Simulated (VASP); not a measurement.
# LiNbO3 (Cc) in VASP: further runs

Runs on LiNbO3. Level: PBE. Tasks: single point.

All numbers are computed with VASP 6.6.1; they aren't measurements. Logs are shortened: lines on timing, memory, paths and dates and some standing lists are left out, and cuts for length are marked.

### Step 1. The cell of the first run

The structure is monoclinic, space group Cc (No. 9). The conventional cell has a = 7.640 Å, b = 5.190 Å, c = 5.321 Å, α = 90.00°, β = 118.59°, γ = 90.00°. Within 2.5 Å of Li (site symmetry 1) lie 6 O at 1.88 to 2.26 Å. Within 2.3 Å of Nb (site symmetry 1) lie 6 O at 1.70 to 2.16 Å. Within 2.3 Å of O (site symmetry 1) lie 2 Nb at 1.70 to 2.02 Å and 2 Li at 2.08 to 2.13 Å. O (site symmetry 1) has 2 Nb at 1.75 to 2.16 Å and 2 Li at 1.89 to 2.26 Å within 2.3 Å. Within 2.5 Å of O (site symmetry 1) lie 2 Li at 1.88 to 2.16 Å and 2 Nb at 1.88 to 2.05 Å and 1 O at 2.35 Å.

### Step 2. Single point, PBE (strain -0.1500 x Voigt [0, 1, 0, 0, 0, 0])

Input file INCAR:

```
PREC = Accurate ; ENCUT = 520
EDIFF = 1E-6 ; ISMEAR = 0
SIGMA = 0.05 ; LREAL = False
LASPH = True ; NELM = 100
ALGO = Normal ; ISIF = 2
LWAVE = False ; LCHARG = False
GGA = PE ; NBANDS = 45
```

Input file KPOINTS:

```
regular mesh
0
Gamma
  6 6 6
```

Input file POSCAR:

```
LiNbO3
1.0
    2.5948427099      1.2734131665      4.6721811297
   -2.5948427099      1.2734131665      4.6721811297
    0.0000000000     -2.5468263330      4.6721811297
Li Nb O
2 2 6
Direct
    0.2816289705      0.2816289705      0.2816289705
    0.7816289705      0.7816289705      0.7816289705
    0.0004207091      0.0004207091      0.0004207091
    0.5004207091      0.5004207091      0.5004207091
    0.1105883052      0.3579662670      0.7210657481
    0.7210657481      0.1105883052      0.3579662670
    0.3579662670      0.7210657481      0.1105883052
    0.2210657481      0.8579662670      0.6105883052
    0.8579662670      0.6105883052      0.2210657481
    0.6105883052      0.2210657481      0.8579662670
```

Potentials or basis: VASP PAW PBE potentials, release 64 (Li_sv, Nb_sv, O).

Command:

```console
$ cat potpaw_PBE.64/Li_sv/POTCAR potpaw_PBE.64/Nb_sv/POTCAR potpaw_PBE.64/O/POTCAR > POTCAR
$ mpirun -np 1 vasp_std > vasp.out
```

OUTCAR:

```text
PREC = Accurate
   ENCUT = 520
   EDIFF = 1E-6
   ISMEAR = 0
   LREAL = False
   LASPH = True
   NELM = 100
   ISIF = 2
   GGA = PE

 ion  position               nearest neighbor table
   1  0.282  0.282  0.282-   8 1.88  10 1.89   9 2.08   5 2.13   7 2.16   6 2.26   3 2.65
   2  0.782  0.782  0.782-   7 1.88   6 1.89   5 2.08   9 2.13   8 2.16  10 2.26   4 2.65
   3  0.000  0.000  0.000-   5 1.70   6 1.75   7 1.88   9 2.02   8 2.05  10 2.16   1 2.65
   4  0.500  0.500  0.500-   9 1.70  10 1.75   8 1.88   5 2.02   7 2.05   6 2.16   2 2.65
   5  0.111  0.358  0.721-   3 1.70   4 2.02   2 2.08   1 2.13
   6  0.721  0.111  0.358-   3 1.75   2 1.89   4 2.16   1 2.26
   7  0.358  0.721  0.111-   2 1.88   3 1.88   4 2.05   1 2.16
   8  0.221  0.858  0.611-   1 1.88   4 1.88   3 2.05   2 2.16
   9  0.858  0.611  0.221-   4 1.70   3 2.02   1 2.08   2 2.13
  10  0.611  0.221  0.858-   4 1.75   1 1.89   3 2.16   2 2.26

  LATTYP: Found a base centered monoclinic cell.
 ALAT       =     7.6404789990
 B/A-ratio  =     0.6792356108
 C/A-ratio  =     0.6964537878
 COS(beta)  =    -0.4786151489

  Lattice vectors:

 A1 = (   2.5948427099,   3.8202394995,   0.0000000000)
 A2 = (  -2.5948427099,   3.8202394995,   0.0000000000)
 A3 = (   0.0000000000,  -2.5468263330,   4.6721811297)

Analysis of symmetry for initial positions (statically):
=====================================================================
 Subroutine PRICEL returns:
 Original cell was already a primitive cell.

 Routine SETGRP: Setting up the symmetry group for a
 base centered monoclinic supercell.

 Subroutine GETGRP returns: Found  2 space group operations
 (whereof  1 operations were pure point group operations)
 out of a pool of  4 trial point group operations.

The static configuration has the point symmetry C_1 .
 The point group associated with its full space group is C_1h.

Analysis of symmetry for dynamics (positions and initial velocities):
=====================================================================
 Subroutine PRICEL returns:
 Original cell was already a primitive cell.

 Routine SETGRP: Setting up the symmetry group for a
 base centered monoclinic supercell.

 Subroutine GETGRP returns: Found  2 space group operations
 (whereof  1 operations were pure point group operations)
 out of a pool of  4 trial point group operations.

The dynamic configuration has the point symmetry C_1 .
[... 117 lines left out ...]
   LREAL  =      F    real-space projection
   EDIFFG = 0.1E-04   stopping-criterion for IOM
   NSW    =      0    number of steps for IOM
   IBRION =     -1    ionic relax: 0-MD 1-quasi-New 2-CG
   NFREE  =      0    steps in history (QN), initial steepest desc. (CG)
   ISIF   =      2    stress and relaxation
   ISYM   =      2    0-nonsym 1-usesym 2-fastsym
   POTIM  = 0.5000    time-step for ionic-motion
   TEBEG  =    0.0;   TEEND  =   0.0 temperature during run
   PSTRESS=    0.0 pullay stress
   NELECT =      68.0000    total number of electrons
   NUPDOWN=      -1.0000    fix difference up-down
   EMIN   =  10.00;   EMAX   =-10.00  energy-range for DOS
   EFERMI =   0.00;   METHOD = LEGACY
   ISMEAR =     0;   SIGMA  =   0.05  broadening in eV -4-tet -1-fermi 0-gaus
   EFERMI_NEDOS =   21; number of points for ismear=-14 and -15
   IALGO  =     38    algorithm
   IMIX   =      4    mixing-type and parameters
     AMIX     =   0.40;   BMIX     =  1.00
     AMIX_MAG =   1.60;   BMIX_MAG =  1.00
  volume/ion in A,a.u.               =       9.26        62.51
  Fermi-wavevector in a.u.,A,eV,Ry     =   1.476819  2.790784 29.674243  2.180995
  Thomas-Fermi vector in A             =   2.591299
   LORBIT       =      0    0 simple, 1 ext, 2 COOP (PROOUT), +10 PAW based schemes
   GGA     = PE    functional components
   LHFCALC =     F    Hartree Fock is set to
   AEXX    =    0.0000 exact exchange contribution
   IVDW    =     0    specifies the selected vdW correction
   LEPSILON=     F    determine dielectric tensor
   LRPA    =     F    only Hartree local field effects (RPA)
 non-spin polarized calculation
 Gauss-broadening in eV      SIGMA  =   0.05
  energy-cutoff  :      520.00
  volume of cell :       92.63
 maximum number of plane-waves:      2509
 NGX is ok and might be reduce to    42
   NGX = 21   NGY = 21   NGZ = 19

 number of electron      68.0000002 magnetization

 Free energy of the ion-electron system (eV)
  ---------------------------------------------------
  ext. energy  EPLUGINS =         0.00000000
  ---------------------------------------------------
  free energy    TOTEN  =       -76.29402636 eV

  energy without entropy =      -76.29402636  energy(sigma->0) =      -76.29402636

 E-fermi :   5.5302     XC(G=0): -11.4872

 val. band max:        5.2331201229   @ k =   0.0000   0.0000   0.0000
 cond. band min:       8.9824893262   @ k =   0.0000   0.0000   0.0000
 fundamental gap:      3.7493692033
 Fermi energy:         5.5301788941

 k-point     1 :       0.0000    0.0000    0.0000
  band No.  band energies     occupation
      1     -48.6094      2.00000
      2     -48.5765      2.00000
      3     -37.5562      2.00000
      4     -37.5513      2.00000
      5     -25.6742      2.00000
      6     -25.2588      2.00000
[... 1141 lines left out ...]
     44      15.7851      0.00000
     45      16.1825      0.00000

 [... further k-points ...]
[... 5 lines left out ...]
  --------------------------------------------------------------------------------------
  -------------------------------------------------------------------------------------
  Total       17.1045147     48.6821837     21.0304445      0.0000000      5.0877065      0.0000000
  in kB      295.8489583    842.0334379    363.7539687      0.0000000     87.9997294      0.0000000
  external PRESSURE =     500.5454550 kB  Pullay stress =       0.0000000 kB

 VOLUME and BASIS-vectors are now :
 -----------------------------------------------------------------------------
  energy-cutoff  :      520.00
  volume of cell :       92.63
      direct lattice vectors                 reciprocal lattice vectors
     2.594842710  1.273413166  4.672181130     0.192689907  0.130881847  0.071344266
    -2.594842710  1.273413166  4.672181130    -0.192689907  0.130881847  0.071344266
     0.000000000 -2.546826333  4.672181130     0.000000000 -0.261763693  0.071344266

 POSITION                                       TOTAL-FORCE (eV/Angst)
 -----------------------------------------------------------------------------------
      0.00000      0.00000      3.94746        -0.195811      0.544673      0.174074
      0.00000      0.00000     10.95574         0.195811      0.544673      0.174074
      0.00000      0.00000      0.00590         3.928118     -2.053733     -3.193221
      0.00000      0.00000      7.01417        -3.928118     -2.053733     -3.193221
     -0.64191     -1.23977      5.55812        -3.049538      3.676858      1.630276
      1.58409      0.14736      5.55812        -2.153413     -3.384416      1.777246
     -0.94219      1.09240      5.55812         0.469542      1.216617     -0.388375
     -1.65266     -0.18101      7.89421        -0.469542      1.216617     -0.388375
      0.64191      1.30706      7.89421         3.049538      3.676858      1.630276
      1.01075     -1.12605      7.89421         2.153413     -3.384416      1.777246
 -----------------------------------------------------------------------------------
    total drift:                                0.000000      0.000844      0.000155

  FREE ENERGIE OF THE ION-ELECTRON SYSTEM (eV)
  ---------------------------------------------------
  free  energy   TOTEN  =       -76.2940263636 eV

  energy  without entropy=      -76.2940263636  energy(sigma->0) =      -76.29402636
```

stdout:

```text
POSCAR found type information on POSCAR LiNbO
 POSCAR found :  3 types and      10 ions
 scaLAPACK will be used
 LDA part: xc-table for (Slater+PW92), standard interpolation
 POSCAR, INCAR and KPOINTS ok, starting setup
 FFT: planning ... GRIDC
 FFT: planning ... GRID_SOFT
 FFT: planning ... GRID
 WAVECAR not read
 entering main loop
```

Run time: 8.5 min. Hardware: 1 thread of Intel Xeon 6975P-C, shared host; peak memory 0.39 GiB.

Results:

```
Free energy            : -76.2940 eV
Largest force          : 5.463 eV/Å
Band gap on the k mesh : 3.75 eV, direct
```

Forces on the atoms (eV/Å):
```
Li  -0.196  0.545  0.174
Li   0.196  0.545  0.174
Nb   3.928 -2.054 -3.193
Nb  -3.928 -2.054 -3.193
O   -3.050  3.677  1.630
O   -2.153 -3.384  1.777
O    0.470  1.217 -0.388
O   -0.470  1.217 -0.388
O    3.050  3.677  1.630
O    2.153 -3.384  1.777
```

Levels at points of the mesh, in eV from the valence-band top:
```
           k point  band 31  band 32  band 33  band 34  band 35  band 36  band 37  band 38
(0.00, 0.00, 0.00)    -0.76    -0.59    -0.04     0.00     3.75     3.96     4.88     5.73
(0.50, 0.00, 0.00)    -0.60    -0.54    -0.34    -0.21     4.18     4.40     5.11     5.31
(0.50, 0.50, 0.00)    -0.89    -0.84    -0.23    -0.20     4.14     4.66     4.86     4.98
(0.00, 0.00, 0.50)    -0.46    -0.46    -0.20    -0.20     4.15     4.15     4.89     4.89
(0.50, 0.00, 0.50)    -0.95    -0.68    -0.49    -0.21     4.06     4.51     5.06     5.44
(0.50, 0.50, 0.50)    -0.67    -0.67    -0.19    -0.19     5.12     5.12     5.33     5.33
```

Caveat: the cell differs from its parent crystal (strain -0.1500 x Voigt [0, 1, 0, 0, 0, 0]); the cutoff is under 1.25 times the usual one of these potentials, so pressure, stress and relaxed cells hold a basis-set (Pulay) error; forces of over 1 eV/Å act on the atoms, so gaps and moduli don't describe the material at rest. A k mesh can miss the band edges.

### Step 3. Single point, PBE (strain -0.1125 x Voigt [0, 1, 0, 0, 0, 0])

Input file INCAR:

```
PREC = Accurate ; ENCUT = 520
EDIFF = 1E-6 ; ISMEAR = 0
SIGMA = 0.05 ; LREAL = F
LASPH = T ; NELM = 80
ALGO = Normal ; ISIF = 2
LWAVE = F ; LCHARG = T
GGA = PE ; LELF = T
LVHAR = T ; NBANDS = 45
```

Input file KPOINTS:

```
Automatic mesh
0
Gamma
  6 6 6
```

Changes to POSCAR since step 2:

```diff
@@ -2,5 +2,5 @@
 1.0
-    2.5948427099      1.2734131665      4.6721811297
-   -2.5948427099      1.2734131665      4.6721811297
-    0.0000000000     -2.5468263330      4.6721811297
+    2.5948427099      1.3295931592      4.6721811297
+   -2.5948427099      1.3295931592      4.6721811297
+    0.0000000000     -2.6591863183      4.6721811297
 Li Nb O
```

Potentials or basis: VASP PAW PBE potentials, release 64 (Li_sv, Nb_sv, O).

Command:

```console
$ cat potpaw_PBE.64/Li_sv/POTCAR potpaw_PBE.64/Nb_sv/POTCAR potpaw_PBE.64/O/POTCAR > POTCAR
$ mpirun -np 1 vasp_std > vasp.out
```

Wall time 8.7 min (1 thread of Intel Xeon 6975P-C, shared host); peak memory 0.4 GiB.

The run converged. Its results:

| Quantity | Value |
| --- | --- |
| Free energy | -78.0862 eV |
| Largest force | 3.559 eV/Å |
| Band gap on the k mesh | 3.81 eV, indirect (the least direct gap lies 3.2 meV higher) |

Forces in eV/Å, atoms in the order of the input:
```
Li  -0.103  0.336  0.114
Li   0.103  0.336  0.114
Nb   2.589 -1.270 -2.086
Nb  -2.589 -1.270 -2.086
O   -2.000  2.481  1.015
O   -1.364 -2.359  1.166
O    0.432  0.812 -0.208
O   -0.432  0.812 -0.208
O    2.000  2.481  1.015
O    1.364 -2.359  1.166
```

Levels at points of the mesh, in eV from the valence-band top:
```
           k point  band 30  band 31  band 32  band 33  band 34  band 35  band 36  band 37  band 38  band 39
(0.00, 0.00, 0.00)    -0.90    -0.67    -0.57    -0.04     0.00     3.81     3.93     4.71     5.64     5.80
(0.50, 0.00, 0.00)    -0.64    -0.51    -0.45    -0.27    -0.21     4.17     4.32     5.10     5.19     5.46
(0.50, 0.50, 0.00)    -0.99    -0.85    -0.72    -0.36    -0.15     4.07     4.63     4.84     4.95     5.97
(0.00, 0.00, 0.50)    -1.21    -0.35    -0.35    -0.23    -0.23     4.16     4.16     4.91     4.91     5.60
(0.50, 0.00, 0.50)    -1.06    -0.88    -0.62    -0.49    -0.24     4.04     4.47     5.00     5.31     5.68
(0.50, 0.50, 0.50)    -0.86    -0.52    -0.52    -0.23    -0.23     5.09     5.09     5.21     5.21     5.63
```

Caveat: the cell differs from its parent crystal (strain -0.1125 x Voigt [0, 1, 0, 0, 0, 0]); the cutoff is under 1.25 times the usual one of these potentials, so pressure, stress and relaxed cells hold a basis-set (Pulay) error; forces of over 1 eV/Å act on the atoms, so gaps and moduli don't describe the material at rest. A k mesh can miss the band edges.

### Step 4. Single point, PBE (strain -0.0750 x Voigt [0, 1, 0, 0, 0, 0])

Input file INCAR:

```
SYSTEM = LiNbO3
ALGO = Normal ; EDIFF = 1E-6
ENCUT = 520 ; GGA = PE
ISIF = 2 ; ISMEAR = 0
LASPH = .TRUE. ; LCHARG = .FALSE.
LREAL = .FALSE. ; LWAVE = .FALSE.
NBANDS = 45 ; NELM = 80
PREC = Accurate ; SIGMA = 0.05
```

Input file KPOINTS:

```
k-points
0
G
  6 6 6
  0 0 0
```

Changes to POSCAR since step 3:

```diff
@@ -2,5 +2,5 @@
 1.0
-    2.5948427099      1.3295931592      4.6721811297
-   -2.5948427099      1.3295931592      4.6721811297
-    0.0000000000     -2.6591863183      4.6721811297
+    2.5948427099      1.3857731518      4.6721811297
+   -2.5948427099      1.3857731518      4.6721811297
+    0.0000000000     -2.7715463036      4.6721811297
 Li Nb O
```

Command:

```console
$ cat potpaw_PBE.64/Li_sv/POTCAR potpaw_PBE.64/Nb_sv/POTCAR potpaw_PBE.64/O/POTCAR > POTCAR
$ mpirun -np 1 vasp_std > vasp.out
```

Run time: 8.8 min. Hardware: 1 thread of Intel Xeon 6975P-C, shared host; peak memory 0.4 GiB.

Results (log left out):

```yaml
Free_energy: -79.2352 eV
Largest_force: 2.057 eV/Å
Band_gap_on_the_k_mesh: 3.78 eV, indirect (least direct gap 3.79 eV)
```

Forces in eV/Å, atoms in the order of the input:
```
Li  -0.044  0.183  0.067
Li   0.044  0.183  0.067
Nb   1.513 -0.687 -1.213
Nb  -1.513 -0.687 -1.213
O   -1.155  1.478  0.561
O   -0.758 -1.454  0.673
O    0.329  0.481 -0.088
O   -0.329  0.481 -0.088
O    1.155  1.478  0.561
O    0.758 -1.454  0.673
```

Levels at points of the mesh, in eV from the valence-band top:
```csv
k point,band 30,band 31,band 32,band 33,band 34,band 35,band 36,band 37,band 38,band 39
"(0.00, 0.00, 0.00)",-0.80,-0.63,-0.55,-0.02,0.00,3.79,3.85,4.51,5.50,5.61
"(0.50, 0.00, 0.00)",-0.49,-0.43,-0.40,-0.24,-0.21,4.11,4.19,5.03,5.04,5.27
"(0.50, 0.50, 0.00)",-0.95,-0.79,-0.63,-0.47,-0.13,3.96,4.51,4.78,4.87,5.76
"(0.00, 0.00, 0.50)",-0.90,-0.30,-0.30,-0.23,-0.23,4.10,4.10,4.88,4.88,5.38
"(0.50, 0.00, 0.50)",-1.03,-0.83,-0.62,-0.46,-0.25,3.96,4.38,4.89,5.11,5.54
"(0.50, 0.50, 0.50)",-0.74,-0.42,-0.42,-0.26,-0.26,4.98,4.98,5.08,5.08,5.37
```

Caveat: the cell differs from its parent crystal (strain -0.0750 x Voigt [0, 1, 0, 0, 0, 0]); the cutoff is under 1.25 times the usual one of these potentials, so pressure, stress and relaxed cells hold a basis-set (Pulay) error; forces of over 1 eV/Å act on the atoms, so gaps and moduli don't describe the material at rest.

(Part 1 of 2 ends here.)
